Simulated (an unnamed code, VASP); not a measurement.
## Al: VASP beside the unnamed code

POSCAR

```
Al
1.0
    5.9890190805      0.0000000000      5.9890190805
    5.9890190805      5.9890190805      0.0000000000
    0.0000000000      5.9890190805      5.9890190805
Al
27
Direct
    0.0000000000      0.0000000000      0.0000000000
    0.0000000000      0.3333333333      0.0000000000
    0.0000000000      0.6666666667      0.0000000000
    0.3333333333      0.0000000000      0.0000000000
    0.3333333333      0.3333333333      0.0000000000
    0.3333333333      0.6666666667      0.0000000000
    0.6666666667      0.0000000000      0.0000000000
    0.6666666667      0.3333333333      0.0000000000
    0.6666666667      0.6666666667      0.0000000000
    0.0000000000      0.0000000000      0.3333333333
    0.0000000000      0.3333333333      0.3333333333
    0.0000000000      0.6666666667      0.3333333333
    0.3333333333      0.0000000000      0.3333333333
    0.3333333333      0.3333333333      0.3333333333
    0.3333333333      0.6666666667      0.3333333333
    0.6666666667      0.0000000000      0.3333333333
    0.6666666667      0.3333333333      0.3333333333
    0.6666666667      0.6666666667      0.3333333333
    0.0000000000      0.0000000000      0.6666666667
    0.0000000000      0.3333333333      0.6666666667
    0.0000000000      0.6666666667      0.6666666667
    0.3333333333      0.0000000000      0.6666666667
    0.3333333333      0.3333333333      0.6666666667
    0.3333333333      0.6666666667      0.6666666667
    0.6666666667      0.0000000000      0.6666666667
    0.6666666667      0.3333333333      0.6666666667
    0.6666666667      0.6666666667      0.6666666667
```

File INCAR.step1:

```
SYSTEM = Al
ALGO = Normal
EDIFF = 1E-4
ENCUT = 520
GGA = PE
ISMEAR = 0
LASPH = .TRUE.
LCHARG = .FALSE.
LREAL = Auto
LWAVE = .TRUE.
NBANDS = 60
NELM = 100
PREC = Accurate
SIGMA = 0.1
```

File INCAR.step2:

```
SYSTEM = Al
ALGO = Normal
EDIFF = 1E-6
ENCUT = 520
ISIF = 2
ISMEAR = 0
ISTART = 1
LASPH = .TRUE.
LCHARG = .FALSE.
LMIXTAU = .TRUE.
LREAL = Auto
LWAVE = .FALSE.
METAGGA = R2SCAN
NBANDS = 60
NELM = 100
PREC = Accurate
SIGMA = 0.1
```

Contents of KPOINTS:

```
k-points
0
G
  4 4 4
  0 0 0
```

Input for the unnamed code:

```yaml
crystal:
  lattice:
    - [5.9890190805, 0.0, 5.9890190805]
    - [5.9890190805, 5.9890190805, 0.0]
    - [0.0, 5.9890190805, 5.9890190805]
  atoms:
    - { symbol: Al, position: [0.0, 0.0, 0.0] }
    - { symbol: Al, position: [0.0, 0.3333333333, 0.0] }
    - { symbol: Al, position: [0.0, 0.6666666667, 0.0] }
    - { symbol: Al, position: [0.3333333333, 0.0, 0.0] }
    - { symbol: Al, position: [0.3333333333, 0.3333333333, 0.0] }
    - { symbol: Al, position: [0.3333333333, 0.6666666667, 0.0] }
    - { symbol: Al, position: [0.6666666667, 0.0, 0.0] }
    - { symbol: Al, position: [0.6666666667, 0.3333333333, 0.0] }
    - { symbol: Al, position: [0.6666666667, 0.6666666667, 0.0] }
    - { symbol: Al, position: [0.0, 0.0, 0.3333333333] }
    - { symbol: Al, position: [0.0, 0.3333333333, 0.3333333333] }
    - { symbol: Al, position: [0.0, 0.6666666667, 0.3333333333] }
    - { symbol: Al, position: [0.3333333333, 0.0, 0.3333333333] }
    - { symbol: Al, position: [0.3333333333, 0.3333333333, 0.3333333333] }
    - { symbol: Al, position: [0.3333333333, 0.6666666667, 0.3333333333] }
    - { symbol: Al, position: [0.6666666667, 0.0, 0.3333333333] }
    - { symbol: Al, position: [0.6666666667, 0.3333333333, 0.3333333333] }
    - { symbol: Al, position: [0.6666666667, 0.6666666667, 0.3333333333] }
    - { symbol: Al, position: [0.0, 0.0, 0.6666666667] }
    - { symbol: Al, position: [0.0, 0.3333333333, 0.6666666667] }
    - { symbol: Al, position: [0.0, 0.6666666667, 0.6666666667] }
    - { symbol: Al, position: [0.3333333333, 0.0, 0.6666666667] }
    - { symbol: Al, position: [0.3333333333, 0.3333333333, 0.6666666667] }
    - { symbol: Al, position: [0.3333333333, 0.6666666667, 0.6666666667] }
    - { symbol: Al, position: [0.6666666667, 0.0, 0.6666666667] }
    - { symbol: Al, position: [0.6666666667, 0.3333333333, 0.6666666667] }
    - { symbol: Al, position: [0.6666666667, 0.6666666667, 0.6666666667] }
basis:
  ecutwfc: 500
  xc_grid: 3
kpoints:
  mp_grid: { grid: [4, 4, 4], shift: [0.0, 0.0, 0.0] }
hamiltonian:
  xc: r2scan
scf:
  occupations: { method: gaussian, width: 0.1 }
output:
  forces: true
  stress: true
  eigenvalues: true
```

Alike in both runs: task single point; functional r2SCAN; k mesh 4 × 4 × 4; occupations gaussian, width 0.1 eV; no spin polarisation.

```csv
,VASP,unnamed code
version,VASP 6.6.1,unnamed code
potentials or method,"VASP PAW PBE potentials, release 64 (Al)","scalar-relativistic, plane waves, PAW"
plane-wave cutoff (eV),520,500
valence electrons in the cell,81,81
```

```tsv
	VASP	unnamed code	unnamed code less VASP
gap on the k mesh at the Fermi level (eV)	none	none	-
pressure (GPa)	-0.1	0.2	+0.32
```

VASP's potentials were made for PBE, not for r2SCAN. A gap of «none» marks a metal or a gap that the smearing closes. With one functional, cell and mesh, what is left measures potentials, basis and numerics.

Cost of the runs:

- unnamed code: 6.2 s of wall time on 8 threads of an Intel Xeon Platinum 8259CL (Skylake/Cascade Lake), started by `dft run input.yaml --threads 8 --pin off --max-ram 20480MiB --backend cpu --events-out ev --progress --plain --runs-dir out`.

Each time is that of a single run on a shared host, so it is rough. A time includes anything else that the run computed. The unnamed code was a development build. These times show the scale of the cost.
